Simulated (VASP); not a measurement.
# Ti4Mo (I4/m) in VASP: further runs

The runs below take Ti4Mo through single point, relaxation of shape and atoms at fixed volume, with PBE.

Everything below comes from runs of VASP 6.6.1. Logs are shortened: lines on timing, memory, paths and dates and some standing lists are left out, and cuts for length are marked.

## 1. The cell of the first run

It takes space group I4/m (No. 87, tetragonal). The conventional cell has a = 7.237 Å, b = 7.237 Å, c = 3.222 Å, α = 90.00°, β = 90.00°, γ = 90.00°. Ti (site symmetry m) has 3 Mo at 2.67 to 3.36 Å and 11 Ti at 2.85 to 3.44 Å within 3.5 Å. Within 3.5 Å of Mo (site symmetry 4/m) lie 12 Ti at 2.67 to 3.36 Å and 2 Mo at 3.22 Å.

## 2. Single point, PBE

Contents of INCAR:

```
PREC     = Accurate       # precision mode
ENCUT    = 520            # plane-wave cutoff, eV
EDIFF    = 1E-7           # SCF threshold, eV
ISMEAR   = 0              # smearing method
SIGMA    = 0.2            # smearing width, eV
LREAL    = F              # projectors in reciprocal space
LASPH    = T              # aspherical terms in the spheres
NELM     = 60             # most SCF steps
ALGO     = Normal         # electronic algorithm
ISIF     = 2              # what is computed and relaxed
LWAVE    = F              # write WAVECAR
LCHARG   = F              # write CHGCAR
GGA      = PE             # functional
NBANDS   = 39             # bands
```

Contents of KPOINTS:

```
Automatic mesh
0
Gamma
  5 5 5
```

Contents of POSCAR:

```
Ti4Mo
1.0
   -3.6184605531      3.6184605531      1.6108485708
    3.6184605531     -3.6184605531      1.6108485708
    3.6184605531      3.6184605531     -1.6108485708
Ti Mo
4 1
Direct
    0.7805910794      0.5906662708      0.3712573502
    0.4093337292      0.7805910794      0.1899248086
    0.5906662708      0.2194089206      0.8100751914
    0.2194089206      0.4093337292      0.6287426498
    0.0000000000      0.0000000000      0.0000000000
```

Potentials or basis: VASP PAW PBE potentials, release 64 (Ti_sv, Mo_sv).

Command:

```
cat potpaw_PBE.64/Ti_sv/POTCAR potpaw_PBE.64/Mo_sv/POTCAR > POTCAR
mpirun -np 1 vasp_std > vasp.out
```

OUTCAR:

```text
PREC = Accurate
   ENCUT = 520
   EDIFF = 1E-7
   ISMEAR = 0
   LREAL = F
   LASPH = T
   NELM = 60
   ISIF = 2
   GGA = PE

 ion  position               nearest neighbor table
   1  0.781  0.591  0.371-   5 2.67   5 2.67   4 2.85   4 2.85   2 2.92   2 2.92   3 2.92   3 2.92

   2  0.409  0.781  0.190-   5 2.67   5 2.67   3 2.85   3 2.85   4 2.92   1 2.92   1 2.92   4 2.92

   3  0.591  0.219  0.810-   5 2.67   5 2.67   2 2.85   2 2.85   4 2.92   4 2.92   1 2.92   1 2.92

   4  0.219  0.409  0.629-   5 2.67   5 2.67   1 2.85   1 2.85   3 2.92   2 2.92   3 2.92   2 2.92

   5  0.000  0.000  0.000-   1 2.67   3 2.67   2 2.67   1 2.67   4 2.67   3 2.67   2 2.67   4 2.67

  LATTYP: Found a body centered tetragonal cell.
 ALAT       =     7.2369211062
 C/A-ratio  =     0.4451751089

  Lattice vectors:

 A1 = (  -3.6184605531,   3.6184605531,   1.6108485708)
 A2 = (   3.6184605531,  -3.6184605531,   1.6108485708)
 A3 = (   3.6184605531,   3.6184605531,  -1.6108485708)

Analysis of symmetry for initial positions (statically):
=====================================================================
 Subroutine PRICEL returns:
 Original cell was already a primitive cell.

 Routine SETGRP: Setting up the symmetry group for a
 body centered tetragonal supercell.

 Subroutine GETGRP returns: Found  8 space group operations
 (whereof  8 operations were pure point group operations)
 out of a pool of 16 trial point group operations.

The static configuration has the point symmetry C_4h.

Analysis of symmetry for dynamics (positions and initial velocities):
=====================================================================
 Subroutine PRICEL returns:
 Original cell was already a primitive cell.

 Routine SETGRP: Setting up the symmetry group for a
 body centered tetragonal supercell.

 Subroutine GETGRP returns: Found  8 space group operations
 (whereof  8 operations were pure point group operations)
 out of a pool of 16 trial point group operations.

The dynamic configuration has the point symmetry C_4h.

 Subroutine INISYM returns: Found  8 space group operations
 (whereof  8 operations are pure point group operations),
 and found     1 'primitive' translations

----------------------------------------------------------------------------------------

[... 93 lines left out ...]
   NELM   =     60;   NELMIN=  2; NELMDL= -5     # of ELM steps
   EDIFF  = 0.1E-06   stopping-criterion for ELM
   LREAL  =      F    real-space projection
   EDIFFG = 0.1E-05   stopping-criterion for IOM
   NSW    =      0    number of steps for IOM
   IBRION =     -1    ionic relax: 0-MD 1-quasi-New 2-CG
   NFREE  =      0    steps in history (QN), initial steepest desc. (CG)
   ISIF   =      2    stress and relaxation
   ISYM   =      2    0-nonsym 1-usesym 2-fastsym
   POTIM  = 0.5000    time-step for ionic-motion
   TEBEG  =    0.0;   TEEND  =   0.0 temperature during run
   PSTRESS=    0.0 pullay stress
   NELECT =      62.0000    total number of electrons
   NUPDOWN=      -1.0000    fix difference up-down
   EMIN   =  10.00;   EMAX   =-10.00  energy-range for DOS
   EFERMI =   0.00;   METHOD = LEGACY
   ISMEAR =     0;   SIGMA  =   0.20  broadening in eV -4-tet -1-fermi 0-gaus
   EFERMI_NEDOS =   21; number of points for ismear=-14 and -15
   IALGO  =     38    algorithm
   IMIX   =      4    mixing-type and parameters
     AMIX     =   0.40;   BMIX     =  1.00
     AMIX_MAG =   1.60;   BMIX_MAG =  1.00
  volume/ion in A,a.u.               =      16.87       113.86
  Fermi-wavevector in a.u.,A,eV,Ry     =   1.477354  2.791794 29.695737  2.182575
  Thomas-Fermi vector in A             =   2.591768
   LORBIT       =      0    0 simple, 1 ext, 2 COOP (PROOUT), +10 PAW based schemes
   GGA     = PE    functional components
   LHFCALC =     F    Hartree Fock is set to
   AEXX    =    0.0000 exact exchange contribution
   IVDW    =     0    specifies the selected vdW correction
   LEPSILON=     F    determine dielectric tensor
   LRPA    =     F    only Hartree local field effects (RPA)
 non-spin polarized calculation
 Gauss-broadening in eV      SIGMA  =   0.20
  energy-cutoff  :      520.00
  volume of cell :       84.37
 maximum number of plane-waves:      2286
   NGX = 19   NGY = 19   NGZ = 19

 number of electron      61.9999999 magnetization

 Free energy of the ion-electron system (eV)
  ---------------------------------------------------
  ext. energy  EPLUGINS =         0.00000000
  ---------------------------------------------------
  free energy    TOTEN  =       -42.54239661 eV

  energy without entropy =      -42.37166922  energy(sigma->0) =      -42.45703292

 E-fermi :   8.8554     XC(G=0): -11.8714

 val. band max:        8.8552173195   @ k =  -0.4000   0.2000  -0.0000
 cond. band min:       8.8585404764   @ k =  -0.4000  -0.4000   0.4000
 fundamental gap:      0.0033231568
 Fermi energy:         8.8554464682

 k-point     1 :       0.0000    0.0000    0.0000
  band No.  band energies     occupation
      1     -51.0305      2.00000
      2     -47.6725      2.00000
      3     -47.5736      2.00000
      4     -47.5725      2.00000
      5     -47.5725      2.00000
      6     -25.3057      2.00000
[... 871 lines left out ...]
     38      11.4510      0.00000
     39      11.4802      0.00000

------------------------ aborting loop because EDIFF is reached ----------------------------------------

  FORCE on cell =-STRESS in cart. coord.  units (eV):
  Direction    XX          YY          ZZ          XY          YZ          ZX
  --------------------------------------------------------------------------------------
  -------------------------------------------------------------------------------------
  Total        0.0974678      0.0974678      0.0080767      0.0000001      0.0000000      0.0000000
  in kB        1.8510122      1.8510122      0.1533844      0.0000024      0.0000000      0.0000000
  external PRESSURE =       1.2851363 kB  Pullay stress =       0.0000000 kB

 VOLUME and BASIS-vectors are now :
 -----------------------------------------------------------------------------
  energy-cutoff  :      520.00
  volume of cell :       84.37
      direct lattice vectors                 reciprocal lattice vectors
    -3.618460553  3.618460553  1.610848571     0.000000000  0.138180310  0.310395408
     3.618460553 -3.618460553  1.610848571     0.138180310  0.000000000  0.310395408
     3.618460553  3.618460553 -1.610848571     0.138180310  0.138180310  0.000000000

 POSITION                                       TOTAL-FORCE (eV/Angst)
 -----------------------------------------------------------------------------------
      0.65614      2.03062      1.61085         0.011117      0.029887     -0.000000
      2.03062     -0.65614      1.61085         0.029887     -0.011117     -0.000000
      1.58785      4.27461      0.00000        -0.029887      0.011117     -0.000000
      2.96232      1.58785      0.00000        -0.011117     -0.029887      0.000000
      0.00000      0.00000      0.00000         0.000000      0.000000     -0.000000
 -----------------------------------------------------------------------------------
    total drift:                                0.000000     -0.000000      0.000000

  FREE ENERGIE OF THE ION-ELECTRON SYSTEM (eV)
  ---------------------------------------------------
  free  energy   TOTEN  =       -42.5423966104 eV

  energy  without entropy=      -42.3716692248  energy(sigma->0) =      -42.45703292
```

Wall time 48 s (1 thread of Intel Xeon 6975P-C (Granite Rapids), shared host); peak memory 0.26 GiB.

What came out:

```
Free energy            : -42.5424 eV
Pressure               : 0.1 GPa
Largest force          : 0.032 eV/Å
Band gap on the k mesh : zero (bands 31 and 32 overlap by 0.76 eV)
```

Forces in eV/Å, atoms in the order of the input:
```
Ti   0.011  0.030  0.000
Ti   0.030 -0.011  0.000
Ti  -0.030  0.011  0.000
Ti  -0.011 -0.030  0.000
Mo   0.000  0.000  0.000
```

Caveat: the k points lie up to 0.43 Å⁻¹ apart, too coarse for converged energies and pressures of a metal.

## 3. Single point, PBE (16.39 Å³/atom)

This run uses another cell than the first one, of 16.39 Å³/atom.

Contents of INCAR:

```
PREC = Accurate ; ENCUT = 520
EDIFF = 1E-6 ; ISMEAR = 0
SIGMA = 0.1 ; LREAL = False
LASPH = True ; NELM = 60
ALGO = Fast ; ISIF = 2
LWAVE = False ; LCHARG = True
GGA = PE ; LELF = True
LVHAR = True ; NBANDS = 39
```

Contents of KPOINTS:

```
Automatic mesh
0
Gamma
  10 10 10
```

Contents of POSCAR:

```
Ti4Mo
1.0
   -3.5857327582      3.5857327582      1.5931678388
    3.5857327582     -3.5857327582      1.5931678388
    3.5857327582      3.5857327582     -1.5931678388
Ti Mo
4 1
Direct
    0.2178471942      0.5907011485      0.8085483427
    0.5907011485      0.7821528058      0.3728539543
    0.4092988515      0.2178471942      0.6271460457
    0.7821528058      0.4092988515      0.1914516573
    0.0000000000      0.0000000000      0.0000000000
```

Potentials or basis: VASP PAW PBE potentials, release 64 (Ti_sv, Mo_sv).

Command:

```
cat potpaw_PBE.64/Ti_sv/POTCAR potpaw_PBE.64/Mo_sv/POTCAR > POTCAR
mpirun -np 1 vasp_std > vasp.out
```

It took 15 min on 1 thread of Intel Xeon 6975P-C (Granite Rapids), shared host; peak memory 0.51 GiB.

Results (log left out):

* Free energy: -42.4635 eV
* Pressure: 3.6 GPa
* Largest force: 0.015 eV/Å
* Band gap on the k mesh: zero (bands 31 and 32 overlap by 0.91 eV)

Forces on the atoms (eV/Å):
```
Ti   0.005 -0.014  0.000
Ti   0.014  0.005  0.000
Ti  -0.014 -0.005  0.000
Ti  -0.005  0.014  0.000
Mo   0.000  0.000  0.000
```

Stress tensor (GPa, compression positive):
```
3.67 0.00 0.00
0.00 3.67 0.00
0.00 0.00 3.55
```

Levels at points of the mesh, in eV from the Fermi level:
```tsv
k point	band 28	band 29	band 30	band 31	band 32	band 33	band 34	band 35
(0.00, 0.00, 0.00)	-0.45	-0.45	-0.39	-0.39	0.87	0.91	1.06	1.10
(0.50, 0.00, 0.00)	-0.78	-0.55	-0.37	-0.11	-0.08	-0.03	0.73	1.50
(0.50, 0.50, 0.00)	-1.09	-0.31	0.26	0.66	0.71	1.03	1.62	1.66
(0.50, 0.50, 0.50)	-0.75	-0.43	-0.32	0.24	0.42	0.42	0.76	1.80
```

Caveat: the cell stands under pressure.

## 4. Relaxation of shape and atoms at fixed volume, PBE (16.39 Å³/atom)

This run uses another cell than the first one, of 16.39 Å³/atom.

Contents of INCAR:

```
ALGO = Fast
EDIFF = 1E-6
EDIFFG = -0.01
ENCUT = 600
GGA = PE
IBRION = 2
ISIF = 4
ISMEAR = 0
LASPH = True
LCHARG = False
LREAL = False
LWAVE = False
NELM = 100
NSW = 50
PREC = Accurate
SIGMA = 0.1
```

Contents of KPOINTS:

```
k-points
0
Gamma
  10 10 10
```

Contents of POSCAR:

```
Ti4Mo
1.0
   -3.5905326863      3.5905326863      1.5889111001
    3.5905326863     -3.5905326863      1.5889111001
    3.5905326863      3.5905326863     -1.5889111001
Ti Mo
4 1
Direct
    0.2195397093      0.5905996349      0.8101393442
    0.5905996349      0.7804602907      0.3710599256
    0.4094003651      0.2195397093      0.6289400744
    0.7804602907      0.4094003651      0.1898606558
    0.0000000000      0.0000000000      0.0000000000
```

Command:

```
cat potpaw_PBE.64/Ti_sv/POTCAR potpaw_PBE.64/Mo_sv/POTCAR > POTCAR
mpirun -np 1 vasp_std > vasp.out
```

Run time: 90 min. Hardware: 1 thread of Intel Xeon Platinum 8488C (Sapphire Rapids), shared host; peak memory 0.67 GiB.

It converged, with:

| Property | Result |
| --- | --- |
| Free energy | -42.4628 eV |
| Energy gained by relaxing | 0.8 meV/atom |
| Ionic steps | 5 |
| Pressure after relaxing | 3.6 GPa |
| Band gap on the k mesh | zero (bands 31 and 32 overlap by 0.90 eV) |

Stress tensor (GPa, compression positive):
```
3.61 0.00 0.00
0.00 3.61 0.00
0.00 0.00 3.72
```

The path:
```tsv
step	energy change (eV)	largest force (eV/Å)	pressure (GPa)	volume (Å³)
1	0.0000	0.1533	4.09	81.94
2	-0.0032	0.0602	3.83	81.94
3	-0.0038	0.0064	3.67	81.94
4	-0.0038	0.0058	3.67	81.94
5	-0.0040	0.0016	3.65	81.94
```

Final structure:
```
Ti Mo
1.0
    -3.58772    3.58772    1.59141
     3.58772   -3.58772    1.59141
     3.58772    3.58772   -1.59141
Ti Mo
4 1
Cartesian
  4.2392 1.5626 0.0000
  2.0251 0.6514 1.5914
  1.5626 2.9363 0.0000
  -0.6514 2.0251 1.5914
  0.0000 0.0000 0.0000
```

Levels at points of the mesh, in eV from the Fermi level:
```csv
k point,band 27,band 28,band 29,band 30,band 31,band 32,band 33,band 34,band 35,band 36
"(0.00, 0.00, 0.00)",-0.75,-0.45,-0.45,-0.37,-0.37,0.86,0.92,1.07,1.10,1.10
"(0.50, 0.00, 0.00)",-1.26,-0.78,-0.55,-0.37,-0.11,-0.07,-0.03,0.73,1.50,1.92
"(0.50, 0.50, 0.00)",-1.11,-1.08,-0.30,0.26,0.66,0.72,1.03,1.61,1.66,1.93
"(0.50, 0.50, 0.50)",-0.74,-0.74,-0.43,-0.32,0.25,0.42,0.42,0.77,1.79,1.80
```

## 5. Summary

```tsv
task	cell	k mesh	cutoff (eV)	smearing	gap on the mesh (eV)	pressure (GPa)	largest force (eV/Å)
single point	a = 5.365 Å, angles 95.2, 95.2, 145.1°, 5 atoms, atomic positions A	5 × 5 × 5	520	gaussian 0.2 eV	none	0.1	0.03
single point	a = 5.315 Å, angles 95.2, 95.2, 145.1°, 5 atoms, atomic positions B	10 × 10 × 10	520	gaussian 0.1 eV	none	3.6	0.02
relaxation of shape and atoms at fixed volume	relaxed from a = 5.321 Å, angles 95.1, 95.1, 145.2°, 5 atoms, atomic positions C	10 × 10 × 10	600	gaussian 0.1 eV	none	3.6	-
```

Alike in all rows: level PBE; potentials or basis VASP PAW PBE potentials, release 64 (Ti_sv, Mo_sv); no spin polarisation.

Caveats: some runs use coarse meshes; the cell stands under pressure (at least some runs).

Total energies depend on the potentials used, so only differences within one code and one set of settings carry meaning.
